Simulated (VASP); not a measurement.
Here is a VASP 6.6.1 calculation.

File INCAR:

```
  ALGO = Normal
  EDIFF = 1E-6
  ENCUT = 520
  GGA = PE
  ISIF = 2
  ISMEAR = -1
  ISYM = 0
  LASPH = True
  LCHARG = False
  LREAL = Auto
  LWAVE = False
  NBANDS = 86
  NELM = 80
  PREC = Accurate
  SIGMA = 0.1534
```

The input KPOINTS:

```
Automatic mesh
0
Gamma
  1 1 1
  0.25 0.25 0.25
```

The input POSCAR:

```
SiNi
1.0
    6.4002940000      0.0757740000      0.0022980000
    0.0757740000      6.4122190000      0.0415250000
    0.0022980000      0.0415250000      6.5625770000
Si Ni
10 10
Direct
    0.8368832565      0.5700964206      0.1900038031
    0.7649749134      0.7935837751      0.5429218615
    0.9730572905      1.0095364886      0.8379651639
    0.6698517863      0.5266372222      0.7481384325
    0.4092865143      0.5054149248      0.3262261311
    0.1076119876      0.1222058571      0.2113206610
    0.0934217096      0.6372906362      0.7165066137
    0.3490907190      0.1138412531      0.5211307283
    0.5734708396      0.2308593626      0.0996033615
    0.5101919737      0.8634068751      0.9336723376
    0.1236557704      0.7878302714      0.0616465433
    0.0260188346      0.0450384534      0.5270083668
    0.6834957231      0.3507458704      0.4369045277
    0.6847416753      0.1024905823      0.7401402745
    0.8319255529      0.9484676071      0.1939473042
    0.0859080650      0.4459081431      0.4586089043
    0.2901888014      0.1188260212      0.8570201760
    0.3987124062     -0.0862739076      0.2831584731
    0.3237507890      0.4959620270      0.9293913348
    0.9455249359      0.3412686502      0.9008421544
```

Potentials or basis: VASP PAW PBE potentials, release 64 (Si, Ni).

Command:

```bash
$ cat potpaw_PBE.64/Si/POTCAR potpaw_PBE.64/Ni/POTCAR > POTCAR
$ mpirun -np 1 vasp_std > vasp.out
```

Question: Estimate the largest force.

Answer: 3.808 eV/Å.

Question: Predict the pressure.

Answer: 1.9 GPa.

Stress tensor (GPa, compression positive):
```
 5.37 -3.88 -2.85
-3.88 -0.81 -0.31
-2.85 -0.31  1.17
```

Caveat: the k points lie up to 0.98 Å⁻¹ apart. Spin polarisation is off, so any magnetic state and its effect on volume and gap are missing.

Cost: the PBE single point behind this (20 atoms in its input) took 2.1 min on one MPI rank of AMD EPYC 7R43 (Zen 3). The host was shared, so the time is rough.
